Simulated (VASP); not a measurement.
# Sb in VASP: single point with PBE+D3(BJ)

Aim: the single point of Sb with PBE+D3(BJ).

Program: VASP 6.6.1. These are calculated values, not measurements. Logs are shortened: lines on timing, memory, paths and dates and some standing lists are left out, and cuts for length are marked.

### 1 The cell of the first run

The cell holds a slab with vacuum, 6 atoms: a = 7.172 Å, b = 7.172 Å, c = 22.750 Å, α = 90.00°, β = 90.00°, γ = 120.00°.

### 2 Single point, PBE+D3(BJ)

Contents of INCAR:

```
PREC = Accurate
ENCUT = 400
EDIFF = 1E-6
ISMEAR = 0
SIGMA = 0.04
LREAL = False
LASPH = True
NELM = 120
ALGO = Normal
ISIF = 2
LWAVE = False
LCHARG = False
LDIPOL = True
IDIPOL = 3
DIPOL = 0.5 0.5 0.632
GGA = PE
IVDW = 12
NBANDS = 24
GGA_COMPAT = False
NELMDL = -8
```

Contents of KPOINTS:

```
Automatic mesh
0
Gamma
  6 6 1
```

Contents of POSCAR:

```
Sb
1.0
    7.1718712849      0.0000000000      0.0000000000
   -3.5859356425      6.2110227608      0.0000000000
    0.0000000000      0.0000000000     22.7500000000
Sb
6
Direct
    0.7777780000      0.5555560000      0.5985625041
    0.4480074826      0.9052136559      0.5952210865
    0.1231035515      0.2368895726      0.5944309426
    0.4417354387      0.2270740355      0.6703969610
    0.1219304778      0.5668925600      0.6673175367
    0.7845008069      0.9030236728      0.6649665990
```

Potentials or basis: VASP PAW PBE potentials, release 64 (Sb).

Launch:

```bash
cat potpaw_PBE.64/Sb/POTCAR > POTCAR
mpirun -np 1 vasp_std > vasp.out
```

OUTCAR:

```text
PREC = Accurate
   ENCUT = 400
   EDIFF = 1E-6
   ISMEAR = 0
   LREAL = False
   LASPH = True
   NELM = 120
   ISIF = 2
   GGA = PE
   IVDW = 12
   NELMDL = -8
 IVDW          = 12

 ion  position               nearest neighbor table
   1  0.778  0.556  0.599-   5 2.89   4 2.89   6 2.89
   2  0.448  0.905  0.595-   4 2.89   5 2.89   6 2.89
   3  0.123  0.237  0.594-   5 2.89   4 2.89   6 2.90
   4  0.442  0.227  0.670-   1 2.89   2 2.89   3 2.89
   5  0.122  0.567  0.667-   1 2.89   3 2.89   2 2.89
   6  0.785  0.903  0.665-   1 2.89   2 2.89   3 2.90

  LATTYP: Found a hexagonal cell.
 ALAT       =     7.1718712849
 C/A-ratio  =     3.1721149329

  Lattice vectors:

 A1 = (   7.1718712849,   0.0000000000,   0.0000000000)
 A2 = (  -3.5859356425,   6.2110227608,   0.0000000000)
 A3 = (   0.0000000000,   0.0000000000,  22.7500000000)

Analysis of symmetry for initial positions (statically):
=====================================================================
 Subroutine PRICEL returns:
 Original cell was already a primitive cell.

 Routine SETGRP: Setting up the symmetry group for a
 hexagonal supercell.

 Subroutine GETGRP returns: Found  1 space group operations
 (whereof  1 operations were pure point group operations)
 out of a pool of 24 trial point group operations.

The static configuration has the point symmetry C_1 .

Analysis of symmetry for dynamics (positions and initial velocities):
=====================================================================
 Subroutine PRICEL returns:
 Original cell was already a primitive cell.

 Routine SETGRP: Setting up the symmetry group for a
 hexagonal supercell.

 Subroutine GETGRP returns: Found  1 space group operations
 (whereof  1 operations were pure point group operations)
 out of a pool of 24 trial point group operations.

The dynamic configuration has the point symmetry C_1 .

 Subroutine INISYM returns: Found  1 space group operations
 (whereof  1 operations are pure point group operations),
 and found     1 'primitive' translations

----------------------------------------------------------------------------------------

                                     Primitive cell

  volume of cell :    1013.3909

  direct lattice vectors                    reciprocal lattice vectors
     7.171871285  0.000000000  0.000000000     0.139433623  0.080502040  0.000000000
    -3.585935642  6.211022761  0.000000000     0.000000000  0.161004079  0.000000000
     0.000000000  0.000000000 22.750000000     0.000000000  0.000000000  0.043956044

  length of vectors
     7.171871285  7.171871316 22.750000000     0.161004080  0.161004079  0.043956044

  position of ions in fractional coordinates (direct lattice)
     0.777778000  0.555556000  0.598562504
     0.448007483  0.905213656  0.595221086
     0.123103552  0.236889573  0.594430943
     0.441735439  0.227074036  0.670396961
     0.121930478  0.566892560  0.667317537
     0.784500807  0.903023673  0.664966599

  ion indices of the primitive-cell ions
   primitive index   ion index
                 1           1
                 2           2
                 3           3
                 4           4
                 5           5
                 6           6

----------------------------------------------------------------------------------------

 KPOINTS: Automatic mesh

Automatic generation of k-mesh.
 Grid dimensions read from file:
 generate k-points for:    6    6    1

 Generating k-lattice:

  Cartesian coordinates                     Fractional coordinates (reciprocal lattice)
     0.023238937  0.013417007  0.000000000     0.166666667  0.000000000  0.000000000
     0.000000000  0.026834013  0.000000000     0.000000000  0.166666667  0.000000000
     0.000000000  0.000000000  0.043956044     0.000000000  0.000000000  1.000000000

  Length of vectors
     0.026834013  0.026834013  0.043956044

  Shift w.r.t. Gamma in fractional coordinates (k-lattice)
     0.000000000  0.000000000  0.000000000

 Subroutine IBZKPT returns following result:
 ===========================================

 Found     20 irreducible k-points:

 Following reciprocal coordinates:
            Coordinates               Weight
  0.000000  0.000000  0.000000      1.000000
  0.166667  0.000000  0.000000      2.000000
  0.000000  0.166667  0.000000      2.000000
 -0.166667  0.166667  0.000000      2.000000
  0.333333  0.000000  0.000000      2.000000
  0.000000  0.333333  0.000000      2.000000
[... 12 lines left out ...]
  0.500000 -0.166667  0.000000      2.000000
  0.333333  0.333333  0.000000      2.000000
   k-points           NKPTS =     20   k-points in BZ     NKDIM =     20   number of bands    NBANDS=     24
   number of dos      NEDOS =    301   number of ions     NIONS =      6
   total plane-waves  NPLWV = 345600
   dimension x,y,z NGX =    48 NGY =   48 NGZ =  150
   dimension x,y,z NGXF=    96 NGYF=   96 NGZF=  300
   ions per type =               6
   NGX,Y,Z   is equivalent  to a cutoff of  11.13, 11.13, 10.96 a.u.
   NGXF,Y,Z  is equivalent  to a cutoff of  22.25, 22.25, 21.92 a.u.
 SYSTEM =  unknown system
   PREC   = accura    normal or accurate (medium, high low for compatibility)
   ISTART =      0    job   : 0-new  1-cont  2-samecut
   ICHARG =      2    charge: 1-file 2-atom 10-const
   ISPIN  =      1    spin polarized calculation?
   LNONCOLLINEAR =      F non collinear calculations
   LSORBIT =      F    spin-orbit coupling
   LASPH  =      T    aspherical Exc in radial PAW
   ENCUT  =  400.0 eV  29.40 Ry    5.42 a.u.  11.70 11.70 37.10*2*pi/ulx,y,z
   NELM   =    120;   NELMIN=  2; NELMDL= -8     # of ELM steps
   EDIFF  = 0.1E-05   stopping-criterion for ELM
   LREAL  =      F    real-space projection
   EDIFFG = 0.1E-04   stopping-criterion for IOM
   NSW    =      0    number of steps for IOM
   IBRION =     -1    ionic relax: 0-MD 1-quasi-New 2-CG
   NFREE  =      0    steps in history (QN), initial steepest desc. (CG)
   ISIF   =      2    stress and relaxation
   ISYM   =      2    0-nonsym 1-usesym 2-fastsym
   POTIM  = 0.5000    time-step for ionic-motion
   TEBEG  =    0.0;   TEEND  =   0.0 temperature during run
   PSTRESS=    0.0 pullay stress
   NELECT =      30.0000    total number of electrons
   NUPDOWN=      -1.0000    fix difference up-down
   EMIN   =  10.00;   EMAX   =-10.00  energy-range for DOS
   EFERMI =   0.00;   METHOD = LEGACY
   ISMEAR =     0;   SIGMA  =   0.04  broadening in eV -4-tet -1-fermi 0-gaus
   EFERMI_NEDOS =   21; number of points for ismear=-14 and -15
   IALGO  =     38    algorithm
   IMIX   =      4    mixing-type and parameters
     AMIX     =   0.40;   BMIX     =  1.00
     AMIX_MAG =   1.60;   BMIX_MAG =  1.00
  volume/ion in A,a.u.               =     168.90      1139.78
  Fermi-wavevector in a.u.,A,eV,Ry     =   0.506434  0.957022  3.489561  0.256475
  Thomas-Fermi vector in A             =   1.517453
   LORBIT       =      0    0 simple, 1 ext, 2 COOP (PROOUT), +10 PAW based schemes
   GGA     = PE    functional components
   LHFCALC =     F    Hartree Fock is set to
   AEXX    =    0.0000 exact exchange contribution
   IVDW    =    12    specifies the selected vdW correction
   LEPSILON=     F    determine dielectric tensor
   LRPA    =     F    only Hartree local field effects (RPA)
 non-spin polarized calculation
 Gauss-broadening in eV      SIGMA  =   0.04
  energy-cutoff  :      400.00
  volume of cell :     1013.39
 maximum number of plane-waves:     18448
   NGX = 23   NGY = 23   NGZ = 75

 dipolmoment           0.000000      0.000000     -0.000004 electrons x Angstroem

 number of electron      30.0000001 magnetization

 dipolmoment           0.000000      0.000000      0.000006 electrons x Angstroem

 Free energy of the ion-electron system (eV)
  ---------------------------------------------------
  ext. energy  EPLUGINS =         0.00000000
  ---------------------------------------------------
  free energy    TOTEN  =       -24.30456756 eV

  energy without entropy =      -24.30456756  energy(sigma->0) =      -24.30456756

 E-fermi :  -2.6590     XC(G=0):  -2.3541

 val. band max:       -2.8800141704   @ k =   0.0000   0.0000   0.0000
 cond. band min:      -1.5368836545   @ k =   0.3333   0.3333   0.0000
 fundamental gap:      1.3431305159
 Fermi energy:        -2.6589682416

 k-point     1 :       0.0000    0.0000    0.0000
  band No.  band energies     occupation
      1     -14.0457      2.00000
      2     -11.3087      2.00000
      3     -11.2992      2.00000
      4     -11.2841      2.00000
      5     -11.2753      2.00000
      6      -9.0656      2.00000
[... 16 lines left out ...]
     23       0.8612      0.00000
     24       0.8795      0.00000

 k-point     2 :       0.1667    0.0000    0.0000
  band No.  band energies     occupation
      1     -13.9492      2.00000
      2     -11.9248      2.00000
      3     -11.7680      2.00000
      4     -10.8508      2.00000
      5     -10.6717      2.00000
      6      -9.0687      2.00000
[... 16 lines left out ...]
     23       0.5711      0.00000
     24       0.9988      0.00000

 k-point     3 :       0.0000    0.1667    0.0000
  band No.  band energies     occupation
      1     -13.9492      2.00000
      2     -11.9259      2.00000
      3     -11.7665      2.00000
      4     -10.8520      2.00000
      5     -10.6710      2.00000
      6      -9.0687      2.00000
[... 16 lines left out ...]
     23       0.5709      0.00000
     24       1.0006      0.00000
[... 406 lines left out ...]
 k-point    19 :       0.5000   -0.1667    0.0000
  band No.  band energies     occupation
      1     -13.3876      2.00000
      2     -12.8580      2.00000
      3     -12.4225      2.00000
      4     -10.2839      2.00000
      5      -9.7715      2.00000
      6      -9.2998      2.00000
[... 16 lines left out ...]
     23       0.6402      0.00000
     24       0.7958      0.00000

 k-point    20 :       0.3333    0.3333    0.0000
  band No.  band energies     occupation
      1     -12.9912      2.00000
      2     -12.9497      2.00000
      3     -12.9054      2.00000
      4      -9.7390      2.00000
      5      -9.7101      2.00000
      6      -9.6802      2.00000
[... 16 lines left out ...]
     23       0.7714      0.00000
     24       0.8290      0.00000

------------------------ aborting loop because EDIFF is reached ----------------------------------------

 vacuum level on the upper side and lower side of the slab       (xc-potential included)        -0.007        -0.007

 Edisp (eV)   -1.36884

 E8    (eV) :    -0.6811

  FORCE on cell =-STRESS in cart. coord.  units (eV):
  Direction    XX          YY          ZZ          XY          YZ          ZX
  --------------------------------------------------------------------------------------
  -------------------------------------------------------------------------------------
  Total      -1.90482    -1.91976     0.21640    -0.00555     0.02618     0.01739
  in kB      -3.01153    -3.03515     0.34212    -0.00878     0.04139     0.02749
  external pressure =       -1.90 kB  Pullay stress =        0.00 kB

 VOLUME and BASIS-vectors are now :
 -----------------------------------------------------------------------------
  energy-cutoff  :      400.00
  volume of cell :     1013.39
      direct lattice vectors                 reciprocal lattice vectors
     7.171871285  0.000000000  0.000000000     0.139433623  0.080502040  0.000000000
    -3.585935642  6.211022761  0.000000000     0.000000000  0.161004079  0.000000000
     0.000000000  0.000000000 22.750000000     0.000000000  0.000000000  0.043956044

 POSITION                                       TOTAL-FORCE (eV/Angst)
 -----------------------------------------------------------------------------------
      3.58594      3.45057     13.61730        -0.017126      0.062231     -0.138878
     -0.03299      5.62230     13.54128         0.008224     -0.041264     -0.025640
      0.03341      1.47133     13.52330        -0.001024     -0.033581      0.009562
      2.35380      1.41036     15.25153         0.022935      0.017503     -0.013699
     -1.15837      3.52098     15.18147         0.001383     -0.023005      0.066526
      2.38815      5.60870     15.12799        -0.014393      0.018115      0.102127
 -----------------------------------------------------------------------------------
    total drift:                                0.000024     -0.000163      0.000179

  FREE ENERGIE OF THE ION-ELECTRON SYSTEM (eV)
  ---------------------------------------------------
  free  energy   TOTEN  =       -25.6734120111 eV

  energy  without entropy=      -25.6734120111  energy(sigma->0) =      -25.67341201

 vacuum level on the upper side and lower side of the slab         2.005         2.009
```

It took 15 min on 1 thread of Oxide Virtual Turin-like, shared host; peak memory 0.74 GiB.

What came out:

```
Free energy                : -25.6734 eV
Largest force              : 0.153 eV/Å
Band gap on the k mesh     : 1.34 eV
Dispersion energy per atom : -0.228 eV
```

Forces in eV/Å, atoms in the order of the input:
```
Sb  -0.017  0.062 -0.139
Sb   0.008 -0.041 -0.026
Sb  -0.001 -0.034  0.010
Sb   0.023  0.018 -0.014
Sb   0.001 -0.023  0.067
Sb  -0.014  0.018  0.102
```

Caveat: spin-orbit coupling is left out, which moves the levels of the heavy elements.
